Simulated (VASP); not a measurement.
Runs of VASP 6.6.1 on NaSnI3. The structure is that of space group Pm-3m (No. 221), or close to it. The cells are those of the table. 

```tsv
cell	smearing	gap on the mesh (eV)	pressure (GPa)
a = 6.233, b = 6.233, c = 6.188 Å, 5 atoms	gaussian 0.01 eV	(b)	-0.1
a = 6.202 Å, 5 atoms	gaussian 0.01 eV	0.42	(a)
a = 6.202, b = 6.202, c = 6.140 Å, 5 atoms	gaussian 0.01 eV	0.34	0.2
a = 5.953, b = 6.202, c = 6.202 Å, 5 atoms	fermi-dirac 0.02 eV	(c)	0.8
a = 6.140, b = 6.140, c = 6.216 Å, 5 atoms	gaussian 0.01 eV	0.26	0.3
```

Alike in all rows: task single point; level r2SCAN; potentials or basis VASP PAW PBE potentials, release 64 (Na_pv, Sn_d, I); no spin polarisation; k mesh 4 × 4 × 4; cutoff (eV) 520.

Q: Estimate the missing entries.

A: (a) 0.0; (b) 0.43; (c) 0.07.

Caveats: semilocal functionals underestimate gaps, and a narrow one can read as zero; the PAW data sets were made with another functional, which shifts forces and pressure a little; spin-orbit coupling is left out, which moves the levels of the heavy elements.

A k mesh can miss the band edges, and the runs leave out spin-orbit coupling on I, Sn.

Timing: 5 timed runs behind this (r2SCAN single point; inputs of 5 atoms) took 3 to 13 min of wall time each (median 9.4 min), on one MPI rank of virtual AMD Turin. Launch command: `mpirun -np 1 vasp_std > vasp.out`. The hosts were shared with other jobs.
